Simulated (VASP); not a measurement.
# InSe2 (Pm) in VASP: single point with PBEsol

Aim: the single point of InSe2 with PBEsol.

Program: VASP 6.6.1. These are calculated values, not measurements. Logs are shortened: lines on timing, memory, paths and dates and some standing lists are left out, and cuts for length are marked.

**1. The cell of the first run**

It takes space group Pm (No. 6, monoclinic). The conventional cell has a = 3.833 Å, b = 3.833 Å, c = 9.341 Å, α = 90.00°, β = 90.00°, γ = 90.00°. In (site symmetry m) has 9 Se at 2.79 to 3.36 Å within 3.7 Å. Within 3.5 Å of In (site symmetry m) lie 9 Se at 2.64 to 3.36 Å. Within 3.5 Å of Se (site symmetry m) lie 5 In at 2.64 to 3.26 Å. Within 3.7 Å of Se (site symmetry m) lie 5 In at 2.79 to 3.16 Å and 2 Se at 3.65 Å. Within 3.6 Å of Se (site symmetry m) lie 4 Se at 2.71 Å and 4 In at 3.36 Å. Se (site symmetry m) has 4 Se at 2.71 Å and 4 In at 3.36 Å within 3.6 Å.

**2. Single point, PBEsol (atom 3 (Se) moved by (-0.200, -0.100) A along x and z)**

File INCAR:

```
  PREC = Accurate
  ENCUT = 520
  EDIFF = 1E-6
  ISMEAR = 0
  SIGMA = 0.15
  LREAL = False
  LASPH = True
  NELM = 100
  ALGO = Normal
  ISIF = 2
  LWAVE = False
  LCHARG = False
  GGA = PS
  NBANDS = 34
```

File KPOINTS:

```
regular mesh
0
Gamma
  12 12 6
```

File POSCAR:

```
InSe2
1.0
    3.8327851473      0.0000000000      0.0000000000
    0.0000000000      3.8327851473      0.0000000000
    0.0000000000      0.0000000000      9.3405131992
In Se
2 4
Direct
    0.0000000000      0.5000000000      0.7051148767
    0.5000000000      0.0000000000      0.2948851233
   -0.0521813752      0.5000000000      0.3562818679
    0.5000000000      0.0000000000      0.6330120822
    0.0000000000      0.0000000000      0.0000000000
    0.5000000000      0.5000000000      0.0000000000
```

Potentials or basis: VASP PAW PBE potentials, release 64 (In_d, Se).

Started as:

```console
cat potpaw_PBE.64/In_d/POTCAR potpaw_PBE.64/Se/POTCAR > POTCAR
mpirun -np 1 vasp_std > vasp.out
```

OUTCAR:

```text
PREC = Accurate
   ENCUT = 520
   EDIFF = 1E-6
   ISMEAR = 0
   LREAL = False
   LASPH = True
   NELM = 100
   ISIF = 2
   GGA = PS

 ion  position               nearest neighbor table
   1  0.000  0.500  0.705-   4 2.79   4 2.79   4 2.79   4 2.79   3 3.26   5 3.36   6 3.36   6 3.36
                             5 3.36
   2  0.500  0.000  0.295-   3 2.64   3 2.64   3 2.91   3 2.91   4 3.16   6 3.36   6 3.36   5 3.36
                             5 3.36
   3  0.948  0.500  0.356-   2 2.64   2 2.64   2 2.91   2 2.91   1 3.26
   4  0.500  0.000  0.633-   1 2.79   1 2.79   1 2.79   1 2.79   2 3.16
   5  0.000  0.000  0.000-   6 2.71   6 2.71   6 2.71   6 2.71   2 3.36   2 3.36   1 3.36   1 3.36

   6  0.500  0.500  0.000-   5 2.71   5 2.71   5 2.71   5 2.71   2 3.36   1 3.36   1 3.36   2 3.36

  LATTYP: Found a simple tetragonal cell.
 ALAT       =     3.8327851473
 C/A-ratio  =     2.4370041211

  Lattice vectors:

 A1 = (   3.8327851473,   0.0000000000,   0.0000000000)
 A2 = (   0.0000000000,   3.8327851473,   0.0000000000)
 A3 = (   0.0000000000,   0.0000000000,   9.3405131992)

Analysis of symmetry for initial positions (statically):
=====================================================================
 Subroutine PRICEL returns:
 Original cell was already a primitive cell.

 Routine SETGRP: Setting up the symmetry group for a
 simple tetragonal supercell.

 Subroutine GETGRP returns: Found  2 space group operations
 (whereof  2 operations were pure point group operations)
 out of a pool of 16 trial point group operations.

The static configuration has the point symmetry C_1h.

Analysis of symmetry for dynamics (positions and initial velocities):
=====================================================================
 Subroutine PRICEL returns:
 Original cell was already a primitive cell.

 Routine SETGRP: Setting up the symmetry group for a
 simple tetragonal supercell.

 Subroutine GETGRP returns: Found  2 space group operations
 (whereof  2 operations were pure point group operations)
 out of a pool of 16 trial point group operations.

The dynamic configuration has the point symmetry C_1h.

 Subroutine INISYM returns: Found  2 space group operations
 (whereof  2 operations are pure point group operations),
 and found     1 'primitive' translations

----------------------------------------------------------------------------------------

                                     Primitive cell

  volume of cell :     137.2144

  direct lattice vectors                    reciprocal lattice vectors
     3.832785147  0.000000000  0.000000000     0.260906876  0.000000000  0.000000000
     0.000000000  3.832785147  0.000000000     0.000000000  0.260906876  0.000000000
     0.000000000  0.000000000  9.340513199     0.000000000  0.000000000  0.107060499

  length of vectors
     3.832785147  3.832785147  9.340513199     0.260906876  0.260906876  0.107060499

  position of ions in fractional coordinates (direct lattice)
     0.000000000  0.500000000  0.705114877
     0.500000000  0.000000000  0.294885123
     0.947818625  0.500000000  0.356281868
     0.500000000  0.000000000  0.633012082
     0.000000000  0.000000000  0.000000000
     0.500000000  0.500000000  0.000000000

  ion indices of the primitive-cell ions
   primitive index   ion index
                 1           1
                 2           2
                 3           3
                 4           4
                 5           5
                 6           6

----------------------------------------------------------------------------------------

 KPOINTS: regular mesh

Automatic generation of k-mesh.
 Grid dimensions read from file:
 generate k-points for:   12   12    6

 Generating k-lattice:

  Cartesian coordinates                     Fractional coordinates (reciprocal lattice)
     0.021742240  0.000000000  0.000000000     0.083333333  0.000000000  0.000000000
     0.000000000  0.021742240  0.000000000     0.000000000  0.083333333  0.000000000
     0.000000000  0.000000000  0.017843416     0.000000000  0.000000000  0.166666667

  Length of vectors
     0.021742240  0.021742240  0.017843416

  Shift w.r.t. Gamma in fractional coordinates (k-lattice)
     0.000000000  0.000000000  0.000000000

 Subroutine IBZKPT returns following result:
 ===========================================

 Found    266 irreducible k-points:

 Following reciprocal coordinates:
            Coordinates               Weight
  0.000000  0.000000  0.000000      1.000000
  0.083333  0.000000  0.000000      2.000000
  0.000000  0.083333  0.000000      2.000000
  0.166667  0.000000  0.000000      2.000000
  0.000000  0.166667  0.000000      2.000000
  0.250000  0.000000  0.000000      2.000000
[... 16 lines left out ...]
  0.500000  0.083333  0.000000      2.000000
 -0.083333  0.500000  0.000000      2.000000
 [... further k-points ...]
   k-points           NKPTS =    266   k-points in BZ     NKDIM =    266   number of bands    NBANDS=     34
   number of dos      NEDOS =    301   number of ions     NIONS =      6
   total plane-waves  NPLWV =  63000
   dimension x,y,z NGX =    30 NGY =   30 NGZ =   70
   dimension x,y,z NGXF=    60 NGYF=   60 NGZF=  140
   ions per type =               2   4
   NGX,Y,Z   is equivalent  to a cutoff of  13.01, 13.01, 12.46 a.u.
   NGXF,Y,Z  is equivalent  to a cutoff of  26.02, 26.02, 24.92 a.u.
 SYSTEM =  unknown system
   PREC   = accura    normal or accurate (medium, high low for compatibility)
   ISTART =      0    job   : 0-new  1-cont  2-samecut
   ICHARG =      2    charge: 1-file 2-atom 10-const
   ISPIN  =      1    spin polarized calculation?
   LNONCOLLINEAR =      F non collinear calculations
   LSORBIT =      F    spin-orbit coupling
   LASPH  =      T    aspherical Exc in radial PAW
   ENCUT  =  520.0 eV  38.22 Ry    6.18 a.u.   7.13  7.13 17.37*2*pi/ulx,y,z
   NELM   =    100;   NELMIN=  2; NELMDL= -5     # of ELM steps
   EDIFF  = 0.1E-05   stopping-criterion for ELM
   LREAL  =      F    real-space projection
   EDIFFG = 0.1E-04   stopping-criterion for IOM
   NSW    =      0    number of steps for IOM
   IBRION =     -1    ionic relax: 0-MD 1-quasi-New 2-CG
   NFREE  =      0    steps in history (QN), initial steepest desc. (CG)
   ISIF   =      2    stress and relaxation
   ISYM   =      2    0-nonsym 1-usesym 2-fastsym
   POTIM  = 0.5000    time-step for ionic-motion
   TEBEG  =    0.0;   TEEND  =   0.0 temperature during run
   PSTRESS=    0.0 pullay stress
   NELECT =      50.0000    total number of electrons
   NUPDOWN=      -1.0000    fix difference up-down
   EMIN   =  10.00;   EMAX   =-10.00  energy-range for DOS
   EFERMI =   0.00;   METHOD = LEGACY
   ISMEAR =     0;   SIGMA  =   0.15  broadening in eV -4-tet -1-fermi 0-gaus
   EFERMI_NEDOS =   21; number of points for ismear=-14 and -15
   IALGO  =     38    algorithm
   IMIX   =      4    mixing-type and parameters
     AMIX     =   0.40;   BMIX     =  1.00
     AMIX_MAG =   1.60;   BMIX_MAG =  1.00
  volume/ion in A,a.u.               =      22.87       154.33
  Fermi-wavevector in a.u.,A,eV,Ry     =   1.169315  2.209685 18.603220  1.367298
  Thomas-Fermi vector in A             =   2.305790
   LORBIT       =      0    0 simple, 1 ext, 2 COOP (PROOUT), +10 PAW based schemes
   GGA     = PS    functional components
   LHFCALC =     F    Hartree Fock is set to
   AEXX    =    0.0000 exact exchange contribution
   IVDW    =     0    specifies the selected vdW correction
   LEPSILON=     F    determine dielectric tensor
   LRPA    =     F    only Hartree local field effects (RPA)
 non-spin polarized calculation
 Gauss-broadening in eV      SIGMA  =   0.15
  energy-cutoff  :      520.00
  volume of cell :      137.21
 maximum number of plane-waves:      3724
 NGX is ok and might be reduce to    30
   NGX = 15   NGY = 15   NGZ = 35

 number of electron      49.9999983 magnetization

 Free energy of the ion-electron system (eV)
  ---------------------------------------------------
  ext. energy  EPLUGINS =         0.00000000
  ---------------------------------------------------
  free energy    TOTEN  =       -22.66311419 eV

  energy without entropy =      -22.64715603  energy(sigma->0) =      -22.65513511

 E-fermi :   5.5415     XC(G=0): -10.3295

 val. band max:        5.5395416293   @ k =   0.4167   0.2500   0.3333
 cond. band min:       5.5434543114   @ k =   0.2500  -0.4167   0.1667
 fundamental gap:      0.0039126821
 Fermi energy:         5.5415472326

 k-point     1 :       0.0000    0.0000    0.0000
  band No.  band energies     occupation
      1      -9.8732      2.00000
      2      -9.1908      2.00000
      3      -9.0664      2.00000
      4      -8.8879      2.00000
      5      -8.8437      2.00000
      6      -8.8351      2.00000
[... 26 lines left out ...]
     33      11.6280      0.00000
     34      11.9276      0.00000

 k-point     2 :       0.0833    0.0000    0.0000
  band No.  band energies     occupation
      1      -9.8153      2.00000
      2      -9.1753      2.00000
      3      -9.0506      2.00000
      4      -8.8822      2.00000
      5      -8.8482      2.00000
      6      -8.8302      2.00000
[... 26 lines left out ...]
     33      11.6712      0.00000
     34      11.8066      0.00000

 k-point     3 :       0.0000    0.0833    0.0000
  band No.  band energies     occupation
      1      -9.8152      2.00000
      2      -9.1762      2.00000
      3      -9.0507      2.00000
      4      -8.8845      2.00000
      5      -8.8488      2.00000
      6      -8.8302      2.00000
[... 26 lines left out ...]
     33      11.6337      0.00000
     34      11.8771      0.00000
[... 704 lines left out ...]
 k-point    23 :       0.5000    0.0833    0.0000
  band No.  band energies     occupation
      1      -9.0303      2.00000
      2      -8.9442      2.00000
      3      -8.9113      2.00000
      4      -8.8826      2.00000
      5      -8.8574      2.00000
      6      -8.8471      2.00000
[... 26 lines left out ...]
     33      11.2828      0.00000
     34      11.3740      0.00000

 k-point    24 :      -0.0833    0.5000    0.0000
  band No.  band energies     occupation
      1      -9.0708      2.00000
      2      -8.9468      2.00000
      3      -8.8977      2.00000
      4      -8.8756      2.00000
      5      -8.8558      2.00000
      6      -8.8475      2.00000
[... 26 lines left out ...]
     33      11.3635      0.00000
     34      11.3874      0.00000

 [... further k-points ...]
[... 5 lines left out ...]
  --------------------------------------------------------------------------------------
  -------------------------------------------------------------------------------------
  Total        0.3584856      0.7399984      0.3532024      0.0000000      0.0000000      0.1772484
  in kB        4.1858404      8.6405552      4.1241513      0.0000000      0.0000000      2.0696329
  external PRESSURE =       5.6501823 kB  Pullay stress =       0.0000000 kB

 VOLUME and BASIS-vectors are now :
 -----------------------------------------------------------------------------
  energy-cutoff  :      520.00
  volume of cell :      137.21
      direct lattice vectors                 reciprocal lattice vectors
     3.832785147  0.000000000  0.000000000     0.260906876  0.000000000  0.000000000
     0.000000000  3.832785147  0.000000000     0.000000000  0.260906876  0.000000000
     0.000000000  0.000000000  9.340513199     0.000000000  0.000000000  0.107060499

 POSITION                                       TOTAL-FORCE (eV/Angst)
 -----------------------------------------------------------------------------------
      0.00000      1.91639      6.58613         0.018096      0.000000      0.031653
      1.91639      0.00000      2.75438        -0.742070      0.000000     -0.118034
      3.63279      1.91639      3.32786         0.887390      0.000000      0.361766
      1.91639      0.00000      5.91266        -0.138467      0.000000     -0.097300
      0.00000      0.00000      0.00000        -0.011271      0.000000     -0.071660
      1.91639      1.91639      0.00000        -0.013677      0.000000     -0.106425
 -----------------------------------------------------------------------------------
    total drift:                               -0.000291      0.000000     -0.000200

  FREE ENERGIE OF THE ION-ELECTRON SYSTEM (eV)
  ---------------------------------------------------
  free  energy   TOTEN  =       -22.6631141943 eV

  energy  without entropy=      -22.6471560266  energy(sigma->0) =      -22.65513511
```

Wall time 25 min (1 thread of AMD EPYC 7R43 (Zen 3), shared host); peak memory 0.93 GiB.

Results:

- Free energy: -22.6631 eV
- Pressure: 0.6 GPa
- Largest force: 0.958 eV/Å
- Band gap on the k mesh: zero (band 25 reaches 6.36 eV, above the bottom of band 26 at 4.12 eV)

Forces on the atoms (eV/Å):
```
In   0.018  0.000  0.032
In  -0.742  0.000 -0.118
Se   0.887  0.000  0.362
Se  -0.138  0.000 -0.097
Se  -0.011  0.000 -0.072
Se  -0.014  0.000 -0.106
```

Levels at points of the mesh, in eV from the Fermi level:
```
           k point  band 22  band 23  band 24  band 25  band 26  band 27  band 28  band 29
(0.00, 0.00, 0.00)    -1.90    -1.83    -1.70     0.28     0.53     3.10     3.10     3.28
(0.50, 0.00, 0.00)    -1.90    -1.28    -1.14    -1.06    -0.84     1.96     2.21     3.06
(0.00, 0.50, 0.00)    -1.91    -1.25    -1.23    -0.94    -0.90     2.02     2.16     3.15
(0.50, 0.50, 0.00)    -3.53    -1.50    -1.48    -1.00    -0.96     2.62     2.67     4.07
(0.00, 0.00, 0.50)    -1.74    -1.72    -0.83     0.28     0.56     2.30     3.10     3.10
(0.50, 0.00, 0.50)    -1.58    -1.10    -0.92    -0.84    -0.77     1.29     1.51     3.57
(0.00, 0.50, 0.50)    -1.58    -1.01    -0.94    -0.87    -0.77     1.36     1.47     3.54
(0.50, 0.50, 0.50)    -3.28    -1.85    -1.76    -1.47    -1.43     3.54     3.68     4.88
```

Caveat: the cell differs from its parent crystal (atom 3 (Se) moved by (-0.200, -0.100) A along x and z); the PAW data sets were made with another functional, which shifts forces and pressure a little; spin-orbit coupling is left out, which moves the levels of the heavy elements.
